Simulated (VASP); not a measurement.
The system is BaZrO3 (a cell with a defect).

```xyz
40
Lattice="8.3620 0.0000 0.0000 0.0000 8.3620 0.0000 0.0000 0.0000 8.3620" Properties=species:S:1:pos:R:3 pbc="T T T"
Zr    0.4454    0.4441    0.4456
Zr    2.0938    2.0762    6.3473
Zr    2.0770    6.3454    2.0939
Zr    2.0407    6.3470    6.3128
Zr    6.3463    2.0945    2.0757
Zr    6.3140    2.0404    6.3471
Zr    6.3478    6.3138    2.0393
Zr    6.3137    6.3134    6.3129
Ba    0.0057    0.0018    4.2737
Ba    0.0026    4.2753    0.0051
Ba    8.2694    4.2848    4.2459
Ba    4.2741    0.0054    0.0014
Ba    4.2480    8.2696    4.2844
Ba    4.2837    4.2480    8.2697
Ba    4.3494    4.3493    4.3479
Ba    2.3695    2.3684    2.3708
O     2.1624    1.5245    8.3365
O     1.3321    2.2289    4.5497
O     1.6039    6.9658    8.2951
O     2.1858    6.0382    4.1513
O     5.9194    2.2447    8.3310
O     6.5780    1.9857    4.1911
O     6.2856    6.0524    8.3280
O     6.1349    6.3635    4.1443
O     8.3364    2.1605    1.5247
O     8.2958    1.6024    6.9667
O     8.3315    5.9202    2.2434
O     8.3292    6.2849    6.0526
O     4.5489    1.3324    2.2281
O     4.1517    2.1853    6.0370
O     4.1913    6.5763    1.9853
O     4.1456    6.1345    6.3607
O     1.5242    8.3352    2.1614
O     2.2445    8.3315    5.9189
O     2.2277    4.5473    1.3346
O     1.9869    4.1914    6.5773
O     6.9658    8.2952    1.6015
O     6.0533    8.3288    6.2853
O     6.0391    4.1514    2.1852
O     6.3627    4.1449    6.1331
```

Base run:

| Property | Result |
| --- | --- |
| Program | VASP 6.6.1 |
| Functional | r2SCAN |
| Potentials or basis | VASP PAW PBE potentials, release 64 (Zr_sv, Ba_sv, O) |
| Cutoff | 580 eV |
| k mesh | 1 × 1 × 1, shifted |
| Occupations | fermi-dirac, width 0.05 eV |
| Spin | no spin polarisation |

Its results: band gap on the k mesh 4.48 eV; pressure 6.7 GPa; largest force 0.323 eV/Å.

The run is repeated on the same cell with these changes: functional from r2SCAN to PBEsol; cutoff from 580 eV to 520 eV. What comes out?

Band gap on the k mesh 3.95 eV; pressure 3.6 GPa; largest force 0.202 eV/Å.

Caveats: the PAW data sets were made with another functional, which shifts forces and pressure a little; spin-orbit coupling is left out, which moves the levels of the heavy elements.

A k mesh can miss the band edges.

Wall-clock times with 40 atoms in the input: PBEsol single point, 2.6 min; r2SCAN single point, 9.7 min. They ran on one MPI rank of Intel Xeon 6975P-C (Granite Rapids). Launch command: `mpirun -np 1 vasp_std > vasp.out`. This isn't a like-for-like benchmark. The hosts were shared with other jobs.
